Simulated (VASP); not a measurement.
Runs of VASP 6.6.1 on CaO. The structure is that of space group Fm-3m (No. 225), or close to it. The cells are those of the table. 

```tsv
task	cell	k mesh	gap on the mesh (eV)	pressure (GPa)
single point	a = 3.126 Å, angles 60.0°, 2 atoms	10 × 10 × 10	3.38	51.6
relaxation of cell and atoms	relaxed to 100 GPa from a = 2.991 Å, angles 60.0°, 2 atoms	14 × 14 × 14	3.09	100.0
relaxation of cell and atoms	relaxed to 50 GPa from a = 3.139 Å, angles 60.0°, 2 atoms	10 × 10 × 10	3.39	50.0
single point	a = 3.126 Å, angles 60.0°, 2 atoms	14 × 14 × 14	3.38	51.6
single point	a = 3.050 Å, angles 60.0°, 2 atoms	14 × 14 × 14	(a)	77.1
```

Alike in all rows: level PBE; potentials or basis VASP PAW PBE potentials, release 64 (Ca_sv, O); no spin polarisation; cutoff (eV) 600; smearing gaussian 0.02 eV.

Question: Fill in the values left out.

Answer: (a) 3.23.

Caveats: the cell stands under pressure (at least some runs); the cell is relaxed towards a set pressure, so the run minimises the enthalpy, not the energy (at least some runs).

A k mesh can miss the band edges.

Wall time of the runs with 2 atoms in the input: PBE single point (3 runs), 16 to 36 s each; PBE cell relaxation (2 runs), 44 to 46 s each. They ran on one MPI rank of Intel Xeon (Emerald Rapids) or Intel Xeon 8481C. Each time covers all that its run computed. The hosts were shared, so the times are rough.
